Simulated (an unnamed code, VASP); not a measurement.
## CdGaC6N6 in VASP and in the unnamed code

```
CELL_PARAMETERS angstrom
0.00000 5.58974 5.58974
5.58974 0.00000 5.58974
5.58974 5.58974 0.00000
ATOMIC_POSITIONS crystal
Cd 0.50000 0.50000 0.50000
Ga 0.00000 0.00000 0.00000
C 0.81053 0.18947 0.18947
C 0.18947 0.81053 0.18947
C 0.18947 0.18947 0.81053
C 0.18947 0.81053 0.81053
C 0.81053 0.18947 0.81053
C 0.81053 0.81053 0.18947
N 0.70645 0.29355 0.29355
N 0.29355 0.70645 0.29355
N 0.29355 0.29355 0.70645
N 0.29355 0.70645 0.70645
N 0.70645 0.29355 0.70645
N 0.70645 0.70645 0.29355
```

Alike in both runs: task single point; functional PBE; k mesh 4 × 4 × 4; occupations gaussian, width 0.2 eV; no spin polarisation.

|  | VASP | unnamed code |
| --- | --- | --- |
| version | VASP 6.6.1 | unnamed code |
| potentials or method | VASP PAW PBE potentials, release 64 (Cd, Ga_d, C, N) | scalar-relativistic, plane waves, PAW |
| plane-wave cutoff (eV) | 520 | 420 |
| valence electrons in the cell | 79 | 87 |

```tsv
	VASP	unnamed code	unnamed code less VASP
gap on the k mesh at the Fermi level (eV)	none	none	-
pressure (GPa)	0.5	0.0	-0.46
rms of the force components (eV/Å)	0.211	0.010	-0.2007
```

Atom by atom the forces differ by 0.219 eV/Å (rms over components). A gap of «none» marks a metal or a gap that the smearing closes. One of these differences is far larger than is usual between the two programs; its cause wasn't traced. With one functional, cell and mesh, what is left measures potentials, basis and numerics. VASP's potentials hold 79 valence electrons a cell and the unnamed code's 87, so a difference there can come from the potentials and not from the codes.

Noted on VASP's run: the standard files for N, O and F lose accuracy on very short bonds.

Cost of the runs:

|  | VASP | unnamed code |
| --- | --- | --- |
| wall time | not given | 5.9 s |
| run on | 1 core | 1 thread |
| processor | AMD EPYC 9R45 (Zen 5) | Intel Xeon 6975P-C (Granite Rapids) |
| launch command | `mpirun -np 1 vasp_std > vasp.out` | `dft run input.yaml --threads 1 --pin off --max-ram 2560MiB --backend cpu --events-out ev --progress --plain --runs-dir out` |

Each run was timed once on a host shared with other jobs, which can slow it. A run may also have computed things that aren't shown. The unnamed code was a development build. These times show the scale of the cost.
